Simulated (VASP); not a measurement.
# Zr (I4/mmm) in VASP: a series of runs, part 2 of 2

VASP 6.6.1. Earlier steps stand in the parts before.

**3. Single point, PBE**

The input, INCAR:

```
PREC = Accurate ; ENCUT = 520
EDIFF = 1E-7 ; ISMEAR = -1
SIGMA = 0.15 ; LREAL = False
LASPH = True ; NELM = 60
ALGO = Normal ; ISIF = 2
LWAVE = False ; LCHARG = False
GGA = PE ; NBANDS = 12
```

The input, KPOINTS:

```
Automatic mesh
0
Gamma
  16 16 16
  0.5 0.5 0.5
```

The input, POSCAR:

```
Zr
1.0
   -1.8242946289      1.8242946289      1.7159389367
    1.8242946289     -1.8242946289      1.7159389367
    1.8242946289      1.8242946289     -1.7159389367
Zr
1
Direct
    0.0000000000      0.0000000000      0.0000000000
```

Potentials or basis: VASP PAW PBE potentials, release 64 (Zr_sv).

Run with:

```bash
$ cat potpaw_PBE.64/Zr_sv/POTCAR > POTCAR
$ mpirun -np 1 vasp_std > vasp.out
```

OUTCAR:

```text
PREC = Accurate
   ENCUT = 520
   EDIFF = 1E-7
   ISMEAR = -1
   LREAL = False
   LASPH = True
   NELM = 60
   ISIF = 2
   GGA = PE

 ion  position               nearest neighbor table
   1  0.000  0.000  0.000-

  LATTYP: Found a body centered tetragonal cell.
 ALAT       =     3.6485892578
 C/A-ratio  =     0.9406040612

  Lattice vectors:

 A1 = (  -1.8242946289,   1.8242946289,   1.7159389367)
 A2 = (   1.8242946289,  -1.8242946289,   1.7159389367)
 A3 = (   1.8242946289,   1.8242946289,  -1.7159389367)

Analysis of symmetry for initial positions (statically):
=====================================================================
 Subroutine PRICEL returns:
 Original cell was already a primitive cell.

 Routine SETGRP: Setting up the symmetry group for a
 body centered tetragonal supercell.

 Subroutine GETGRP returns: Found 16 space group operations
 (whereof 16 operations were pure point group operations)
 out of a pool of 16 trial point group operations.

The static configuration has the point symmetry D_4h.

Analysis of symmetry for dynamics (positions and initial velocities):
=====================================================================
 Subroutine PRICEL returns:
 Original cell was already a primitive cell.

 Routine SETGRP: Setting up the symmetry group for a
 body centered tetragonal supercell.

 Subroutine GETGRP returns: Found 16 space group operations
 (whereof 16 operations were pure point group operations)
 out of a pool of 16 trial point group operations.

The dynamic configuration has the point symmetry D_4h.

 Subroutine INISYM returns: Found 16 space group operations
 (whereof 16 operations are pure point group operations),
 and found     1 'primitive' translations

----------------------------------------------------------------------------------------

                                     Primitive cell

  volume of cell :      22.8429

  direct lattice vectors                    reciprocal lattice vectors
    -1.824294629  1.824294629  1.715938937     0.000000000  0.274078535  0.291385660
     1.824294629 -1.824294629  1.715938937     0.274078535  0.000000000  0.291385660
     1.824294629  1.824294629 -1.715938937     0.274078535  0.274078535  0.000000000

  length of vectors
     3.098475144  3.098475144  3.098475144     0.400030807  0.400030807  0.387605582

  position of ions in fractional coordinates (direct lattice)
     0.000000000  0.000000000  0.000000000

  ion indices of the primitive-cell ions
   primitive index   ion index
                 1           1

----------------------------------------------------------------------------------------

 KPOINTS: Automatic mesh

Automatic generation of k-mesh.
 Grid dimensions read from file:
 generate k-points for:   16   16   16

 Generating k-lattice:

  Cartesian coordinates                     Fractional coordinates (reciprocal lattice)
     0.000000000  0.017129908  0.018211604     0.062500000  0.000000000 -0.000000000
     0.017129908  0.000000000  0.018211604     0.000000000  0.062500000 -0.000000000
     0.017129908  0.017129908  0.000000000     0.000000000  0.000000000  0.062500000

  Length of vectors
     0.025001925  0.025001925  0.024225349

  Shift w.r.t. Gamma in fractional coordinates (k-lattice)
     0.500000000  0.500000000  0.500000000

 Subroutine IBZKPT returns following result:
 ===========================================

 Found    344 irreducible k-points:

 Following reciprocal coordinates:
            Coordinates               Weight
  0.031250  0.031250  0.031250      8.000000
  0.093750  0.031250  0.031250     16.000000
  0.156250  0.031250  0.031250     16.000000
  0.218750  0.031250  0.031250     16.000000
  0.281250  0.031250  0.031250     16.000000
  0.343750  0.031250  0.031250     16.000000
[... 16 lines left out ...]
 -0.093750  0.093750  0.031250      8.000000
 -0.031250  0.093750  0.031250      8.000000
 [... further k-points ...]
   k-points           NKPTS =    344   k-points in BZ     NKDIM =    344   number of bands    NBANDS=     12
   number of dos      NEDOS =    301   number of ions     NIONS =      1
   total plane-waves  NPLWV =  13824
   dimension x,y,z NGX =    24 NGY =   24 NGZ =   24
   dimension x,y,z NGXF=    48 NGYF=   48 NGZF=   48
   ions per type =               1
   NGX,Y,Z   is equivalent  to a cutoff of  12.88, 12.88, 12.88 a.u.
   NGXF,Y,Z  is equivalent  to a cutoff of  25.75, 25.75, 25.75 a.u.
 SYSTEM =  unknown system
   PREC   = accura    normal or accurate (medium, high low for compatibility)
   ISTART =      0    job   : 0-new  1-cont  2-samecut
   ICHARG =      2    charge: 1-file 2-atom 10-const
   ISPIN  =      1    spin polarized calculation?
   LNONCOLLINEAR =      F non collinear calculations
   LSORBIT =      F    spin-orbit coupling
   LASPH  =      T    aspherical Exc in radial PAW
   ENCUT  =  520.0 eV  38.22 Ry    6.18 a.u.   5.76  5.76  5.76*2*pi/ulx,y,z
   NELM   =     60;   NELMIN=  2; NELMDL= -5     # of ELM steps
   EDIFF  = 0.1E-06   stopping-criterion for ELM
   LREAL  =      F    real-space projection
   EDIFFG = 0.1E-05   stopping-criterion for IOM
   NSW    =      0    number of steps for IOM
   IBRION =     -1    ionic relax: 0-MD 1-quasi-New 2-CG
   NFREE  =      0    steps in history (QN), initial steepest desc. (CG)
   ISIF   =      2    stress and relaxation
   ISYM   =      2    0-nonsym 1-usesym 2-fastsym
   POTIM  = 0.5000    time-step for ionic-motion
   TEBEG  =    0.0;   TEEND  =   0.0 temperature during run
   PSTRESS=    0.0 pullay stress
   NELECT =      12.0000    total number of electrons
   NUPDOWN=      -1.0000    fix difference up-down
   EMIN   =  10.00;   EMAX   =-10.00  energy-range for DOS
   EFERMI =   0.00;   METHOD = LEGACY
   ISMEAR =    -1;   SIGMA  =   0.15  broadening in eV -4-tet -1-fermi 0-gaus
   EFERMI_NEDOS =   21; number of points for ismear=-14 and -15
   IALGO  =     38    algorithm
   IMIX   =      4    mixing-type and parameters
     AMIX     =   0.40;   BMIX     =  1.00
     AMIX_MAG =   1.60;   BMIX_MAG =  1.00
  volume/ion in A,a.u.               =      22.84       154.15
  Fermi-wavevector in a.u.,A,eV,Ry     =   1.320945  2.496224 23.740738  1.744895
  Thomas-Fermi vector in A             =   2.450734
   LORBIT       =      0    0 simple, 1 ext, 2 COOP (PROOUT), +10 PAW based schemes
   GGA     = PE    functional components
   LHFCALC =     F    Hartree Fock is set to
   AEXX    =    0.0000 exact exchange contribution
   IVDW    =     0    specifies the selected vdW correction
   LEPSILON=     F    determine dielectric tensor
   LRPA    =     F    only Hartree local field effects (RPA)
 non-spin polarized calculation
  energy-cutoff  :      520.00
  volume of cell :       22.84
 maximum number of plane-waves:       627
   NGX = 11   NGY = 11   NGZ = 11

 number of electron      12.0000000 magnetization

 Free energy of the ion-electron system (eV)
  ---------------------------------------------------
  ext. energy  EPLUGINS =         0.00000000
  ---------------------------------------------------
  free energy    TOTEN  =        -8.50739546 eV

  energy without entropy =       -8.37054602  energy(sigma->0) =       -8.43897074

 E-fermi :   8.9218     XC(G=0): -11.1634

 val. band max:        8.9175254573   @ k =  -0.4688   0.2812   0.0938
 cond. band min:       8.9266624063   @ k =  -0.1562   0.2812   0.1562
 fundamental gap:      0.0091369491
 Fermi energy:         8.9218283204

 k-point     1 :       0.0313    0.0313    0.0312
  band No.  band energies     occupation
      1     -39.5282      2.00000
      2     -17.0907      2.00000
      3     -17.0312      2.00000
      4     -17.0285      2.00000
      5       3.7271      2.00000
      6       9.6464      0.01584
      7      10.1772      0.00046
      8      10.4224      0.00009
      9      12.0461      0.00000
     10      12.8468      0.00000
     11      21.3335      0.00000
     12      21.5464      0.00000

 k-point     2 :       0.0938    0.0313    0.0312
  band No.  band energies     occupation
      1     -39.5106      2.00000
      2     -17.2079      2.00000
      3     -17.0654      2.00000
      4     -17.0334      2.00000
      5       4.1224      2.00000
      6       9.4989      0.04179
      7       9.9754      0.00178
      8      10.7132      0.00001
      9      12.0769      0.00000
     10      12.6411      0.00000
     11      21.8059      0.00000
     12      22.2454      0.00000
[... 316 lines left out ...]
 k-point    24 :      -0.0312    0.0938    0.0312
  band No.  band energies     occupation
      1     -39.5225      2.00000
      2     -17.1130      2.00000
      3     -17.0588      2.00000
      4     -17.0291      2.00000
      5       3.8543      2.00000
      6       9.6185      0.01904
      7      10.2155      0.00036
      8      10.4513      0.00007
      9      11.8687      0.00000
     10      12.8936      0.00000
     11      21.6234      0.00000
     12      21.6632      0.00000

 [... further k-points ...]
[... 5 lines left out ...]
  --------------------------------------------------------------------------------------
  -------------------------------------------------------------------------------------
  Total        0.1644815      0.1644815      0.0077919      0.0000000      0.0000000      0.0000000
  in kB       11.5365490     11.5365490      0.5465135      0.0000000      0.0000000      0.0000000
  external PRESSURE =       7.8732038 kB  Pullay stress =       0.0000000 kB

 VOLUME and BASIS-vectors are now :
 -----------------------------------------------------------------------------
  energy-cutoff  :      520.00
  volume of cell :       22.84
      direct lattice vectors                 reciprocal lattice vectors
    -1.824294629  1.824294629  1.715938937     0.000000000  0.274078535  0.291385660
     1.824294629 -1.824294629  1.715938937     0.274078535  0.000000000  0.291385660
     1.824294629  1.824294629 -1.715938937     0.274078535  0.274078535  0.000000000

 POSITION                                       TOTAL-FORCE (eV/Angst)
 -----------------------------------------------------------------------------------
      0.00000      0.00000      0.00000         0.000000      0.000000     -0.000000
 -----------------------------------------------------------------------------------
    total drift:                                0.000000      0.000000      0.000000

  FREE ENERGIE OF THE ION-ELECTRON SYSTEM (eV)
  ---------------------------------------------------
  free  energy   TOTEN  =        -8.5073954554 eV

  energy  without entropy=       -8.3705460164  energy(sigma->0) =       -8.43897074
```

OSZICAR:

```text
N       E                     dE             d eps       ncg     rms          rms(c)
DAV:   1     0.862101631832E+02    0.86210E+02   -0.69151E+03  8264   0.999E+02
DAV:   2    -0.573271210571E+01   -0.91943E+02   -0.89372E+02  9584   0.269E+02
DAV:   3    -0.876914060078E+01   -0.30364E+01   -0.29923E+01 12564   0.407E+01
DAV:   4    -0.882588533503E+01   -0.56745E-01   -0.56698E-01  9556   0.534E+00
DAV:   5    -0.882706716537E+01   -0.11818E-02   -0.11818E-02 11940   0.549E-01    0.105E+01
DAV:   6    -0.855330466612E+01    0.27376E+00   -0.36060E-01  9000   0.558E+00    0.420E+00
DAV:   7    -0.850441481109E+01    0.48890E-01   -0.18497E-01 10220   0.381E+00    0.671E-01
DAV:   8    -0.850739791735E+01   -0.29831E-02   -0.11209E-02  9688   0.122E+00    0.906E-02
DAV:   9    -0.850740397748E+01   -0.60601E-05   -0.40637E-04 10876   0.172E-01    0.247E-02
DAV:  10    -0.850739922440E+01    0.47531E-05   -0.15568E-05  9516   0.408E-02    0.669E-03
DAV:  11    -0.850739559796E+01    0.36264E-05   -0.17576E-06 11992   0.119E-02    0.240E-03
DAV:  12    -0.850739544517E+01    0.15280E-06   -0.21478E-08  6096   0.166E-03    0.814E-04
DAV:  13    -0.850739545537E+01   -0.10201E-07   -0.70677E-09  4712   0.109E-03
   1 F= -.85073955E+01 E0= -.84389707E+01  d E =-.136849E+00
```

stdout:

```text
POSCAR found type information on POSCAR Zr
 POSCAR found :  1 types and       1 ions
 scaLAPACK will be used
 LDA part: xc-table for (Slater+PW92), standard interpolation
 POSCAR, INCAR and KPOINTS ok, starting setup
 FFT: planning ... GRIDC
 FFT: planning ... GRID_SOFT
 FFT: planning ... GRID
 WAVECAR not read
 entering main loop
```

Run time: 78 s. Hardware: 1 thread of Intel Xeon 8259CL, shared host; peak memory 0.21 GiB.

What came out:

```
Free energy            : -8.5074 eV
Pressure               : 0.8 GPa
Band gap on the k mesh : zero (bands 6 and 7 overlap by 1.69 eV)
```

Stress tensor (GPa, compression positive):
```
1.15 0.00 0.00
0.00 1.15 0.00
0.00 0.00 0.05
```
